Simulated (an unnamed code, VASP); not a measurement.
Given: the input of a run of VASP 6.6.1 on LiBr.

INCAR

```
PREC = Accurate ; ENCUT = 750
EDIFF = 1E-6 ; ISMEAR = -1
SIGMA = 0.05 ; LREAL = F
LASPH = T ; NELM = 120
ALGO = Normal ; ISIF = 2
LWAVE = F ; LCHARG = T
GGA = PS ; LELF = T
LVHAR = T ; NBANDS = 12
GGA_COMPAT = F
```

Contents of KPOINTS:

```
regular mesh
0
Gamma
  8 8 8
```

POSCAR

```
LiBr
1.0
    0.0000000000      2.7868469141      2.7868469141
    2.7868469141      0.0000000000      2.7868469141
    2.7868469141      2.7868469141      0.0000000000
Br Li
1 1
Direct
    0.5000000000      0.5000000000      0.5000000000
    0.0000000000      0.0000000000      0.0000000000
```

Potentials or basis: VASP PAW PBE potentials, release 64 (Br, Li_sv).

Run with:

```sh
$ cat potpaw_PBE.64/Br/POTCAR potpaw_PBE.64/Li_sv/POTCAR > POTCAR
$ mpirun -np 1 vasp_std > vasp.out
```

Problem. Translate it to the unnamed code. Potentials there: all-electron LAPW, scalar-relativistic.

Solution. As run (the cutoff follows the program's own potentials):

File input.yaml:

```yaml
crystal:
  lattice:
    - [0.0, 2.7868469141, 2.7868469141]
    - [2.7868469141, 0.0, 2.7868469141]
    - [2.7868469141, 2.7868469141, 0.0]
  atoms:
    - { symbol: Br, position: [0.5, 0.5, 0.5] }
    - { symbol: Li, position: [0.0, 0.0, 0.0] }
kpoints:
  mp_grid: { grid: [8, 8, 8] }
scf:
  occupations: { method: fermi_dirac, width: 0.05 }
hamiltonian:
  xc: pbesol
  pseudopotentials: { kind: all_electron, lapw: { basis_error: 0.0005 } }
output:
  forces: true
  stress: true
  eigenvalues: true
```

Potentials or basis: all-electron LAPW, scalar-relativistic.

Command:

```console
$ dft run input.yaml --threads 1 --pin off --max-ram 3072MiB --backend cpu --events-out ev --progress --plain --runs-dir out
```

Both were run:

|  | VASP | unnamed code | unnamed code less VASP |
| --- | --- | --- | --- |
| gap on the k mesh at the Fermi level (eV) | 4.61 | 4.60 | -0.004 |
| least direct gap on the mesh (eV) | 4.61 | 4.60 | -0.004 |
| pressure (GPa) | -2.1 | -2.1 | +0.01 |

VASP's potentials were made for PBE, not for PBEsol. The unnamed code ran all-electron here, and VASP with PAW potentials.

Cost of the runs:

|  | VASP | unnamed code |
| --- | --- | --- |
| wall time | not given | 3.3 s |
| run on | 1 core | 1 thread |
| processor | Intel Xeon Platinum 8559C (Emerald Rapids) | Arm Neoverse V2 |
| launch command | `mpirun -np 1 vasp_std > vasp.out` | `dft run input.yaml --threads 1 --pin off --max-ram 3072MiB --backend cpu --events-out ev --progress --plain --runs-dir out` |

Each time is that of a single run on a host shared with other jobs, which can slow it. A run may also have computed things that aren't shown. The unnamed code was a development build.
